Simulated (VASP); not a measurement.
# Mg3F8 (a cell with a defect) in VASP: single point with PBE

Aim: the single point of Mg3F8 (a cell with a defect) with PBE.

All numbers are computed with VASP 6.6.1; they aren't measurements. Logs are shortened: lines on timing, memory, paths and dates and some standing lists are left out, and cuts for length are marked.

## Step 1: The cell of the first run

The cell holds a defect, 11 atoms: a = 4.675 Å, b = 4.675 Å, c = 6.102 Å, α = 90.00°, β = 90.00°, γ = 90.00°.

## Step 2: Single point, PBE

INCAR

```
SYSTEM = Mg3F8
PREC = Accurate ; ENCUT = 520
EDIFF = 1E-6 ; ISMEAR = -1
SIGMA = 0.05 ; LREAL = .FALSE.
LASPH = .TRUE. ; NELM = 120
ALGO = Normal ; ISIF = 2
LWAVE = .FALSE. ; LCHARG = .FALSE.
GGA = PE ; NBANDS = 42
GGA_COMPAT = .FALSE.
```

KPOINTS

```
Automatic mesh
0
G
  3 3 2
  0 0 0
```

POSCAR

```
Mg3F8
1.0
    4.6754390000      0.0000000000      0.0000000000
    0.0000000000      4.6754390000      0.0000000000
    0.0000000000      0.0000000000      6.1024620000
Mg F
3 8
Direct
   -0.0003137673      0.0010927316     -0.0022312306
   -0.0009954145      0.0005101125      0.4999205239
    0.4993569588      0.5007794990      1.2488921684
    0.2919475583      0.2941447851      0.0194423169
    0.1980825758      0.8030184973      0.2488507098
    0.7076695900      0.7077857288      0.0200078263
    0.8006713380      0.1985434951      0.2488551342
    0.2911974683      0.2936902823      0.4777707751
    0.1899040924      0.8112130219      0.7488202303
    0.7070071923      0.7072097401      0.4783046580
    0.8087905756      0.1903695033      0.7489126520
```

Potentials or basis: VASP PAW PBE potentials, release 64 (Mg, F).

Command:

```
> cat potpaw_PBE.64/Mg/POTCAR potpaw_PBE.64/F/POTCAR > POTCAR
> mpirun -np 1 vasp_std > vasp.out
```

OUTCAR:

```text
SYSTEM = Mg3F8
   PREC = Accurate
   ENCUT = 520
   EDIFF = 1E-6
   ISMEAR = -1
   LREAL = .FALSE.
   LASPH = .TRUE.
   NELM = 120
   ISIF = 2
   GGA = PE

 ion  position               nearest neighbor table
   1  1.000  0.001  0.998-   4 1.94   6 1.94  11 1.97   9 1.97   5 2.02   7 2.02   2 3.04   2 3.06
                             3 3.64   3 3.64   3 3.64   3 3.65
   2  0.999  0.001  0.500-  10 1.94   8 1.94   9 1.97  11 1.97   7 2.02   5 2.02   1 3.04   1 3.06
                             3 3.64   3 3.64   3 3.64   3 3.65
   3  0.499  0.501  0.249-  10 1.96   4 1.96   8 1.96   6 1.96   5 2.00   7 2.00   2 3.64   1 3.64
                             2 3.64   1 3.64   2 3.64   1 3.64   2 3.65   1 3.65
   4  0.292  0.294  0.019-   1 1.94   3 1.96
   5  0.198  0.803  0.249-   3 2.00   1 2.02   2 2.02
   6  0.708  0.708  0.020-   1 1.94   3 1.96
   7  0.801  0.199  0.249-   3 2.00   2 2.02   1 2.02
   8  0.291  0.294  0.478-   2 1.94   3 1.96
   9  0.190  0.811  0.749-   2 1.97   1 1.97
  10  0.707  0.707  0.478-   2 1.94   3 1.96
  11  0.809  0.190  0.749-   1 1.97   2 1.97

  LATTYP: Found a simple tetragonal cell.
 ALAT       =     4.6754390000
 C/A-ratio  =     1.3052169005

  Lattice vectors:

 A1 = (   4.6754390000,   0.0000000000,   0.0000000000)
 A2 = (   0.0000000000,   4.6754390000,   0.0000000000)
 A3 = (   0.0000000000,   0.0000000000,   6.1024620000)

Analysis of symmetry for initial positions (statically):
=====================================================================
 Subroutine PRICEL returns:
 Original cell was already a primitive cell.

 Routine SETGRP: Setting up the symmetry group for a
 simple tetragonal supercell.

 Subroutine GETGRP returns: Found  1 space group operations
 (whereof  1 operations were pure point group operations)
 out of a pool of 16 trial point group operations.

The static configuration has the point symmetry C_1 .

Analysis of symmetry for dynamics (positions and initial velocities):
=====================================================================
 Subroutine PRICEL returns:
 Original cell was already a primitive cell.

 Routine SETGRP: Setting up the symmetry group for a
 simple tetragonal supercell.

 Subroutine GETGRP returns: Found  1 space group operations
 (whereof  1 operations were pure point group operations)
 out of a pool of 16 trial point group operations.

The dynamic configuration has the point symmetry C_1 .

 Subroutine INISYM returns: Found  1 space group operations
 (whereof  1 operations are pure point group operations),
 and found     1 'primitive' translations

----------------------------------------------------------------------------------------

                                     Primitive cell

  volume of cell :     133.3982

  direct lattice vectors                    reciprocal lattice vectors
     4.675439000  0.000000000  0.000000000     0.213883659  0.000000000  0.000000000
     0.000000000  4.675439000  0.000000000     0.000000000  0.213883659  0.000000000
     0.000000000  0.000000000  6.102462000     0.000000000  0.000000000  0.163868288

  length of vectors
     4.675439000  4.675439000  6.102462000     0.213883659  0.213883659  0.163868288

  position of ions in fractional coordinates (direct lattice)
     0.999686233  0.001092732  0.997768769
     0.999004586  0.000510113  0.499920524
     0.499356959  0.500779499  0.248892168
     0.291947558  0.294144785  0.019442317
     0.198082576  0.803018497  0.248850710
     0.707669590  0.707785729  0.020007826
     0.800671338  0.198543495  0.248855134
     0.291197468  0.293690282  0.477770775
     0.189904092  0.811213022  0.748820230
     0.707007192  0.707209740  0.478304658
     0.808790576  0.190369503  0.748912652

  ion indices of the primitive-cell ions
   primitive index   ion index
                 1           1
                 2           2
                 3           3
                 4           4
                 5           5
                 6           6
                 7           7
                 8           8
                 9           9
                10          10
                11          11

----------------------------------------------------------------------------------------

 KPOINTS: Automatic mesh

Automatic generation of k-mesh.
 Grid dimensions read from file:
 generate k-points for:    3    3    2

 Generating k-lattice:

  Cartesian coordinates                     Fractional coordinates (reciprocal lattice)
     0.071294553  0.000000000  0.000000000     0.333333333  0.000000000  0.000000000
     0.000000000  0.071294553  0.000000000     0.000000000  0.333333333  0.000000000
     0.000000000  0.000000000  0.081934144     0.000000000  0.000000000  0.500000000

  Length of vectors
     0.071294553  0.071294553  0.081934144

  Shift w.r.t. Gamma in fractional coordinates (k-lattice)
     0.000000000  0.000000000  0.000000000

 Subroutine IBZKPT returns following result:
 ===========================================

 Found     10 irreducible k-points:

 Following reciprocal coordinates:
            Coordinates               Weight
  0.000000  0.000000  0.000000      1.000000
  0.333333  0.000000  0.000000      2.000000
  0.000000  0.333333  0.000000      2.000000
  0.333333  0.333333  0.000000      2.000000
 -0.333333  0.333333  0.000000      2.000000
  0.000000  0.000000  0.500000      1.000000
  0.333333  0.000000  0.500000      2.000000
  0.000000  0.333333  0.500000      2.000000
  0.333333  0.333333  0.500000      2.000000
 -0.333333  0.333333  0.500000      2.000000
   k-points           NKPTS =     10   k-points in BZ     NKDIM =     10   number of bands    NBANDS=     42
   number of dos      NEDOS =    301   number of ions     NIONS =     11
   total plane-waves  NPLWV =  62208
   dimension x,y,z NGX =    36 NGY =   36 NGZ =   48
   dimension x,y,z NGXF=    72 NGYF=   72 NGZF=   96
   ions per type =               3   8
   NGX,Y,Z   is equivalent  to a cutoff of  12.80, 12.80, 13.08 a.u.
   NGXF,Y,Z  is equivalent  to a cutoff of  25.60, 25.60, 26.15 a.u.
 SYSTEM =  Mg3F8
   PREC   = accura    normal or accurate (medium, high low for compatibility)
   ISTART =      0    job   : 0-new  1-cont  2-samecut
   ICHARG =      2    charge: 1-file 2-atom 10-const
   ISPIN  =      1    spin polarized calculation?
   LNONCOLLINEAR =      F non collinear calculations
   LSORBIT =      F    spin-orbit coupling
   LASPH  =      T    aspherical Exc in radial PAW
   ENCUT  =  520.0 eV  38.22 Ry    6.18 a.u.   8.69  8.69 11.35*2*pi/ulx,y,z
   NELM   =    120;   NELMIN=  2; NELMDL= -5     # of ELM steps
   EDIFF  = 0.1E-05   stopping-criterion for ELM
   LREAL  =      F    real-space projection
   EDIFFG = 0.1E-04   stopping-criterion for IOM
   NSW    =      0    number of steps for IOM
   IBRION =     -1    ionic relax: 0-MD 1-quasi-New 2-CG
   NFREE  =      0    steps in history (QN), initial steepest desc. (CG)
   ISIF   =      2    stress and relaxation
   ISYM   =      2    0-nonsym 1-usesym 2-fastsym
   POTIM  = 0.5000    time-step for ionic-motion
   TEBEG  =    0.0;   TEEND  =   0.0 temperature during run
   PSTRESS=    0.0 pullay stress
   NELECT =      62.0000    total number of electrons
   NUPDOWN=      -1.0000    fix difference up-down
   EMIN   =  10.00;   EMAX   =-10.00  energy-range for DOS
   EFERMI =   0.00;   METHOD = LEGACY
   ISMEAR =    -1;   SIGMA  =   0.05  broadening in eV -4-tet -1-fermi 0-gaus
   EFERMI_NEDOS =   21; number of points for ismear=-14 and -15
   IALGO  =     38    algorithm
   IMIX   =      4    mixing-type and parameters
     AMIX     =   0.40;   BMIX     =  1.00
     AMIX_MAG =   1.60;   BMIX_MAG =  1.00
  volume/ion in A,a.u.               =      12.13        81.84
  Fermi-wavevector in a.u.,A,eV,Ry     =   1.268106  2.396372 21.879419  1.608092
  Thomas-Fermi vector in A             =   2.401218
   LORBIT       =      0    0 simple, 1 ext, 2 COOP (PROOUT), +10 PAW based schemes
   GGA     = PE    functional components
   LHFCALC =     F    Hartree Fock is set to
   AEXX    =    0.0000 exact exchange contribution
   IVDW    =     0    specifies the selected vdW correction
   LEPSILON=     F    determine dielectric tensor
   LRPA    =     F    only Hartree local field effects (RPA)
 non-spin polarized calculation
  energy-cutoff  :      520.00
  volume of cell :      133.40
 maximum number of plane-waves:      3615
   NGX = 17   NGY = 17   NGZ = 23

 number of electron      62.0000035 magnetization

 Free energy of the ion-electron system (eV)
  ---------------------------------------------------
  ext. energy  EPLUGINS =         0.00000000
  ---------------------------------------------------
  free energy    TOTEN  =       -48.63420550 eV

  energy without entropy =      -48.46186692  energy(sigma->0) =      -48.54803621

 E-fermi :  -3.0145     XC(G=0):  -9.1269

 val. band max:       -3.0206859881   @ k =  -0.3333   0.3333   0.5000
 cond. band min:      -3.0070597649   @ k =  -0.3333   0.3333   0.5000
 fundamental gap:      0.0136262232
 Fermi energy:        -3.0144521457

 k-point     1 :       0.0000    0.0000    0.0000
  band No.  band energies     occupation
      1     -23.5212      2.00000
      2     -23.0215      2.00000
      3     -22.8408      2.00000
      4     -22.5839      2.00000
      5     -22.5308      2.00000
      6     -22.4725      2.00000
[... 34 lines left out ...]
     41      13.1811      0.00000
     42      13.3102      0.00000

 k-point     2 :       0.3333    0.0000    0.0000
  band No.  band energies     occupation
      1     -23.4066      2.00000
      2     -23.0872      2.00000
      3     -22.8120      2.00000
      4     -22.6293      2.00000
      5     -22.5472      2.00000
      6     -22.4710      2.00000
[... 349 lines left out ...]
     41      13.1759      0.00000
     42      13.5221      0.00000

 k-point    10 :      -0.3333    0.3333    0.5000
  band No.  band energies     occupation
      1     -23.2945      2.00000
      2     -23.1033      2.00000
      3     -22.8219      2.00000
      4     -22.6323      2.00000
      5     -22.5511      2.00000
      6     -22.5477      2.00000
[... 34 lines left out ...]
     41      13.2073      0.00000
     42      13.6580      0.00000

------------------------ aborting loop because EDIFF is reached ----------------------------------------

  FORCE on cell =-STRESS in cart. coord.  units (eV):
  Direction    XX          YY          ZZ          XY          YZ          ZX
  --------------------------------------------------------------------------------------
  -------------------------------------------------------------------------------------
  Total        2.8487865      2.8454048      3.1816973      1.2705893      0.0067764      0.0147242
  in kB       34.2153208     34.1747044     38.2137424     15.2604000      0.0813879      0.1768450
  external PRESSURE =      35.5345892 kB  Pullay stress =       0.0000000 kB

 VOLUME and BASIS-vectors are now :
 -----------------------------------------------------------------------------
  energy-cutoff  :      520.00
  volume of cell :      133.40
      direct lattice vectors                 reciprocal lattice vectors
     4.675439000  0.000000000  0.000000000     0.213883659  0.000000000  0.000000000
     0.000000000  4.675439000  0.000000000     0.000000000  0.213883659  0.000000000
     0.000000000  0.000000000  6.102462000     0.000000000  0.000000000  0.163868288

 POSITION                                       TOTAL-FORCE (eV/Angst)
 -----------------------------------------------------------------------------------
      4.67397      0.00511      6.08885        -0.000252     -0.000888      0.003972
      4.67079      0.00238      3.05075         0.001491      0.000932     -0.002727
      2.33471      2.34136      1.51885         0.001029     -0.000101     -0.001420
      1.36498      1.37526      0.11865        -0.009583     -0.007981      0.020696
      0.92612      3.75446      1.51860        -0.004585      0.004422      0.000542
      3.30867      3.30921      0.12210         0.005807      0.007188      0.020342
      3.74349      0.92828      1.51863         0.005258     -0.004909      0.000386
      1.36148      1.37313      2.91558        -0.007934     -0.007539     -0.020041
      0.88788      3.79278      4.56965        -0.020336      0.019559      0.000523
      3.30557      3.30652      2.91884         0.008141      0.009428     -0.020751
      3.78145      0.89006      4.57021         0.020964     -0.020110     -0.001522
 -----------------------------------------------------------------------------------
    total drift:                               -0.000089      0.000001      0.004020

  FREE ENERGIE OF THE ION-ELECTRON SYSTEM (eV)
  ---------------------------------------------------
  free  energy   TOTEN  =       -48.6342055032 eV

  energy  without entropy=      -48.4618669182  energy(sigma->0) =      -48.54803621
```

Run time: 3 min. Hardware: 1 thread of Intel Xeon (Emerald Rapids), shared host; peak memory 0.24 GiB.

What came out:

| Quantity | Value |
| --- | --- |
| Free energy | -48.6342 eV |
| Pressure | 3.6 GPa |
| Largest force | 0.029 eV/Å |
| Band gap on the k mesh | zero (bands 31 and 32 overlap by 0.13 eV) |

Forces on the atoms (eV/Å):
```
Mg   0.000 -0.001  0.004
Mg   0.001  0.001 -0.003
Mg   0.001  0.000 -0.001
F   -0.010 -0.008  0.021
F   -0.005  0.004  0.001
F    0.006  0.007  0.020
F    0.005 -0.005  0.000
F   -0.008 -0.008 -0.020
F   -0.020  0.020  0.001
F    0.008  0.009 -0.021
F    0.021 -0.020 -0.002
```

Stress tensor (GPa, compression positive):
```
3.42 1.53 0.02
1.53 3.42 0.01
0.02 0.01 3.82
```

Caveat: the k points lie up to 0.51 Å⁻¹ apart.
